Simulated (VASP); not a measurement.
Here is a VASP 6.6.1 calculation.

The input INCAR:

```
ALGO = Normal ; EDIFF = 1E-6
ENCUT = 600 ; GGA = CA
GGA_COMPAT = F ; ISIF = 2
ISMEAR = -1 ; LASPH = T
LCHARG = T ; LELF = T
LREAL = F ; LVHAR = T
LWAVE = F ; NBANDS = 18
NELM = 120 ; PREC = Accurate
SIGMA = 0.03
```

The input KPOINTS:

```
k-points
0
Gamma
  8 8 8
```

The input POSCAR:

```
HfO2
1.0
    0.0000000000      2.5575000000      2.5575000000
    2.5575000000      0.0000000000      2.5575000000
    2.5575000000      2.5575000000      0.0000000000
Hf O
1 2
Direct
   -0.1350000000      0.0450000000      0.0450000000
    0.3850000000      0.2050000000      0.2050000000
    0.7500000000      0.7500000000      0.7500000000
```

Potentials or basis: VASP PAW LDA potentials, release 64 (Hf_pv, O).

Run with:

```bash
$ cat potpaw_LDA.64/Hf_pv/POTCAR potpaw_LDA.64/O/POTCAR > POTCAR
$ mpirun -np 1 vasp_std > vasp.out
```

(1) Predict the largest force.

(2) Estimate the pressure.

(3) Estimate the band gap on the k mesh.

Answers

(1) 45.372 eV/Å.

(2) 101.7 GPa.

(3) 3.97 eV (least direct gap 4.13 eV).

Caveat: the cell differs from its parent crystal (shortest bond scaled by 0.64); atoms lie so close that the PAW spheres overlap strongly, which falsifies energies and pressures; the cell stands under pressure; spin-orbit coupling is left out, which moves the levels of the heavy elements; forces of over 1 eV/Å act on the atoms, so gaps and moduli don't describe the material at rest.

Time and hardware: the LDA single point behind this (3 atoms in its input) took 63 s (wall time) on one MPI rank of Intel Xeon 8481C. The host was shared, so the time is rough.
